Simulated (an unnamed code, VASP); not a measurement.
# TiSi: VASP beside the unnamed code

Contents of INCAR:

```
  PREC = Accurate
  ENCUT = 520
  EDIFF = 1E-7
  ISMEAR = 0
  SIGMA = 0.15
  LREAL = F
  LASPH = T
  NELM = 60
  ALGO = Normal
  ISIF = 2
  LWAVE = F
  LCHARG = F
  GGA = PS
  NBANDS = 15
```

KPOINTS

```
Automatic mesh
0
Gamma
  18 24 24
```

The input POSCAR:

```
TiSi
1.0
    4.0860627571      0.0000000000      0.0000000000
    0.0000000000      1.9420565336      1.7804194723
    0.0000000000     -1.9420565336      1.7804194723
Ti Si
1 1
Direct
    0.0000000000      0.0507344298      0.0507344298
    0.5000000000      0.5507655702      0.5507655702
```

Input for the unnamed code:

```yaml
crystal:
  lattice:
    - [4.0860627571, 0.0, 0.0]
    - [0.0, 1.9420565336, 1.7804194723]
    - [0.0, -1.9420565336, 1.7804194723]
  atoms:
    - { symbol: Ti, position: [0.0, 0.0507344298, 0.0507344298] }
    - { symbol: Si, position: [0.5, 0.5507655702, 0.5507655702] }
basis:
  ecutwfc: 420
kpoints:
  mp_grid: { grid: [18, 24, 24] }
hamiltonian:
  xc: pbesol
scf:
  occupations: { method: gaussian, width: 0.15 }
output:
  forces: true
  stress: true
  eigenvalues: true
  write_density: true
  write_potential: true
  elf: true
  volumetric_format: npy
```

Alike in both runs: task single point; functional PBEsol; k mesh 18 × 24 × 24; occupations gaussian, width 0.15 eV; no spin polarisation.

|  | VASP | unnamed code |
| --- | --- | --- |
| version | VASP 6.6.1 | unnamed code |
| potentials or method | VASP PAW PBE potentials, release 64 (Ti_sv, Si) | scalar-relativistic, plane waves, PAW |
| plane-wave cutoff (eV) | 520 | 420 |
| valence electrons in the cell | 16 | 16 |

```csv
,VASP,unnamed code,unnamed code less VASP
gap on the k mesh at the Fermi level (eV),none,none,-
pressure (GPa),-1.6,-1.6,-0.04
"traceless stress, the component that is largest in VASP (GPa)",-10.17,-10.24,-0.076
```

VASP's potentials were made for PBE, not for PBEsol. A gap of «none» marks a metal or a gap that the smearing closes.

Cost of the runs:

|  | VASP | unnamed code |
| --- | --- | --- |
| wall time | not given | 44 s |
| run on | 1 core | 1 thread |
| processor | Intel Xeon 8259CL | Intel Xeon Platinum 8488C (Sapphire Rapids) |
| launch command | `mpirun -np 1 vasp_std > vasp.out` | `dft run input.yaml --threads 1 --pin off --max-ram 2560MiB --backend cpu --events-out ev --progress --plain --runs-dir out` |

Each time is that of a single run on a host shared with other jobs, which can slow it. A run may also have computed things that aren't shown. The unnamed code was a development build. These times show the scale of the cost.
